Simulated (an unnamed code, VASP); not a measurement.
## Co: VASP beside the unnamed code

```xyz
3
Lattice="2.4884 0.0000 0.0000 -1.2442 2.1550 0.0000 0.0000 0.0000 6.1001" Properties=species:S:1:pos:R:3 pbc="T T T"
Co    0.0000    0.0000    0.0000
Co    0.0000    1.4367    2.0334
Co    1.2442    0.7183    4.0667
```

Alike in both runs: functional PBE; k mesh 18 × 18 × 7; occupations gaussian, width 0.1 eV; collinear spin.

The unnamed code relaxed the structure, and its values are those at the end. VASP's run is a single point on that final structure, the one shown.

|  | VASP | unnamed code |
| --- | --- | --- |
| version | VASP 6.6.1 | unnamed code |
| potentials or method | VASP PAW PBE potentials, release 64 (Co) | scalar-relativistic, plane waves, PAW |
| plane-wave cutoff (eV) | 520 | 420 |
| valence electrons in the cell | 27 | 51 |

The unnamed code gave:

| Property | Result |
| --- | --- |
| gap on the k mesh at the Fermi level (eV) | none |
| pressure (GPa) | 0.0 |
| net moment per atom (μB) | 1.65 |
| size of the moment on the site where the two differ most (μB) | 1.71 |

Q: Estimate VASP's values.

A: gap on the k mesh at the Fermi level (eV): none; pressure (GPa): -0.8; net moment per atom (μB): 1.64; size of the moment on the site where the two differ most (μB): 1.66.

Site moments also hang on the region over which each program counts them. A gap of «none» marks a metal or a gap that the smearing closes. The functional is the same, so the differences come from potentials, cutoffs and numerics. VASP's potentials hold 27 valence electrons a cell and the unnamed code's 51, so a difference there can come from the potentials and not from the codes.

Cost of the runs:

- unnamed code: 143 s of wall time on 2 threads of an Arm Neoverse N1, started by `dft run input.yaml --threads 2 --pin off --max-ram 4096MiB --backend cpu --events-out ev --progress --plain --runs-dir out`.

Each run was timed once on a shared host, so it is rough. The unnamed code's time covers its whole relaxation, of 5 steps. The unnamed code was a development build.
